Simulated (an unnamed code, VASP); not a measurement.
ScPd: VASP beside the unnamed code

```
Sc Pd
1.0
     3.28300    0.00000    0.00000
     0.00000    3.28300    0.00000
     0.00000    0.00000    3.28300
Sc Pd
1 1
Direct
  0.41000 0.41000 0.41000
  0.09000 0.09000 0.09000
```

Change from the starting cell: shortest bond scaled by 0.64, PAW files.

Alike in both runs: task electric field gradients; functional LDA; k mesh 9 × 9 × 9; occupations fermi-dirac, width 0.05 eV; no spin polarisation.

```csv
,VASP,unnamed code
version,VASP 6.6.1,unnamed code
potentials or method,"VASP PAW LDA potentials, release 64 (Sc_sv, Pd)","PAW with the unnamed code's default frozen-core files, scalar-relativistic"
plane-wave cutoff (eV),520,420
valence electrons in the cell,21,29
```

|  | VASP | unnamed code | unnamed code less VASP |
| --- | --- | --- | --- |
| pressure (GPa) | 45.3 | 42.3 | -3.07 |
| traceless stress, the component that is largest in VASP (GPa) | 32.85 | 29.65 | -3.203 |
| rms of the force components (eV/Å) | 8.584 | 7.918 | -0.6661 |
| size of Vzz on the site where it differs most (V/Å²) | 36.6 | 210.3 | +173.64 |

LDA's correlation is that of Perdew and Zunger in VASP and of Perdew and Wang (1992) in the unnamed code. Atom by atom the forces differ by 0.666 eV/Å (rms over components). Both programs put the cell under a high pressure, so it lies far from rest at this level. One of these differences is far larger than is usual between the two programs; its cause wasn't traced. VASP's potentials hold 21 valence electrons a cell and the unnamed code's 29, so a difference there can come from the potentials and not from the codes.

Time and hardware:

|  | VASP | unnamed code |
| --- | --- | --- |
| wall time | not given | 5.1 s |
| run on | 1 core | 1 thread |
| processor | Intel Xeon Platinum 8259CL (Skylake/Cascade Lake) | Intel Xeon Platinum 8488C (Sapphire Rapids) |
| launch command | `mpirun -np 1 vasp_std > vasp.out` | `dft run input.yaml --threads 1 --pin off --max-ram 2048MiB --backend cpu --events-out ev --progress --plain --runs-dir out` |

Each run was timed once on a shared host, so it is rough. A run may also have computed things that aren't shown. The unnamed code was a development build.
